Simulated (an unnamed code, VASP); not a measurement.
**One calculation of Ga3As2P, two programs**

```
CELL_PARAMETERS angstrom
-2.00161 2.00161 8.50414
2.00161 -2.00161 8.50414
2.00161 2.00161 -8.50414
ATOMIC_POSITIONS crystal
Ga 0.00000 0.00000 0.00000
Ga 0.67072 0.67072 0.00000
Ga 0.32928 0.32928 0.00000
P 0.75000 0.25000 0.50000
As 0.41468 0.91468 0.50000
As 0.08532 0.58532 0.50000
```

Alike in both runs: functional PBE; k mesh 12 × 12 × 12; occupations gaussian, width 0.02 eV; no spin polarisation.

The unnamed code relaxed the structure, and its values are those at the end. VASP's run is a single point on that final structure, the one shown.

|  | VASP | unnamed code |
| --- | --- | --- |
| version | VASP 6.6.1 | unnamed code |
| potentials or method | VASP PAW PBE potentials, release 64 (Ga_d, P, As) | scalar-relativistic, plane waves, PAW |
| plane-wave cutoff (eV) | 500 | 420 |
| valence electrons in the cell | 54 | 74 |

```tsv
	VASP	unnamed code	unnamed code less VASP
gap on the k mesh at the Fermi level (eV)	0.58	0.58	0.000
least direct gap on the mesh (eV)	0.58	0.58	0.000
pressure (GPa)	0.1	0.0	-0.11
rms of the force components (eV/Å)	0.005	0.000	-0.0044
```

VASP's potentials hold 54 valence electrons a cell and the unnamed code's 74, so a difference there can come from the potentials and not from the codes.

How long it took:

- unnamed code: 9.2 min of wall time on 1 thread of an AMD EPYC (Zen 3), started by `dft run input.yaml --threads 1 --pin off --max-ram 2560MiB --backend cpu --events-out ev --progress --plain --runs-dir out`.

Each run was timed once on a shared host, so it is rough. The unnamed code's time covers its whole relaxation, of 3 steps. The unnamed code was a development build.
